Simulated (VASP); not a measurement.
A run of VASP 6.6.1:

The input INCAR:

```
SYSTEM = HfO2
PREC = Accurate ; ENCUT = 600
EDIFF = 1E-7 ; ISMEAR = 0
SIGMA = 0.01 ; LREAL = .FALSE.
LASPH = .TRUE. ; NELM = 120
ALGO = Normal ; ISIF = 3
LWAVE = .FALSE. ; LCHARG = .FALSE.
GGA = PS ; IBRION = 2
NSW = 80 ; EDIFFG = -0.001
PSTRESS = 80.0 ; GGA_COMPAT = .FALSE.
NELMIN = 4
```

Contents of KPOINTS:

```
Automatic mesh
0
G
  8 8 8
  0 0 0
```

Contents of POSCAR:

```
HfO2
1.0
    0.0000000000      2.5125949983      2.5125949983
    2.5125949983      0.0000000000      2.5125949983
    2.5125949983      2.5125949983      0.0000000000
Hf O
1 2
Direct
    0.0000000000      0.0000000000      0.0000000000
    0.2500000000      0.2500000000      0.2500000000
    0.7500000000      0.7500000000      0.7500000000
```

Potentials or basis: VASP PAW PBE potentials, release 64 (Hf_pv, O).

The run is started by

```bash
$ cat potpaw_PBE.64/Hf_pv/POTCAR potpaw_PBE.64/O/POTCAR > POTCAR
$ mpirun -np 1 vasp_std > vasp.out
```

Hardware: 1 thread of Intel Xeon 8259CL, with other jobs on the host.

Problem. Estimate the wall time of this run.

Solution. Wall time 2.1 min on 1 thread of Intel Xeon 8259CL, with other jobs on the host, peak memory 0.18 GiB. Counts: scf iterations 50, k points 29, ion steps 6.
